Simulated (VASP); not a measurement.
Hg:

```
Hg
1.0
     2.18177   -2.15631    0.00000
     2.18177    2.15631    0.00000
     0.00000    0.00000    6.17284
Hg
2
Direct
  0.49603 0.50397 0.25000
  0.50397 0.49603 0.75000
```

```yaml
Program: VASP 6.6.1
Task: relaxation of cell and atoms
Functional: PBE
Potentials_or_basis: VASP PAW PBE potentials, release 64 (Hg)
Cutoff: 600 eV
k_mesh: 18 × 18 × 10
Occupations: gaussian, width 0.1 eV
Spin: no spin polarisation
```

At the start: pressure 0.7 GPa; volume 29.04 Å³/atom.

Question: How do energy, volume and symmetry change on relaxing?

Answer: Over 5 steps the energy falls by 2.4 meV/atom and the volume is 30.08 Å³/atom (+3.6 %); space group Pm-3m (No. 221, to 0.1 Å) before and after.

The path:
| step | energy change (eV) | largest force (eV/Å) | pressure (GPa) | volume (Å³) |
| --- | --- | --- | --- | --- |
| 1 | 0.0000 | 0.0010 | 0.69 | 58.08 |
| 2 | -0.0035 | 0.0007 | 0.33 | 59.14 |
| 3 | -0.0048 | 0.0003 | -0.08 | 60.66 |
| 4 | -0.0049 | 0.0004 | -0.04 | 60.35 |
| 5 | -0.0048 | 0.0004 | 0.02 | 60.16 |

Final structure:
```
Hg
1.0
     2.21200   -2.18651    0.00000
     2.21200    2.18651    0.00000
     0.00000    0.00000    6.21958
Hg
2
Direct
  0.49605 0.50395 0.25000
  0.50395 0.49605 0.75000
```

Time and hardware: the PBE cell relaxation behind this (2 atoms in its input) took 30 min of wall time on one MPI rank of AMD EPYC 9755. The command was `mpirun -np 1 vasp_std > vasp.out`. The host was shared with other jobs, which can slow a run.
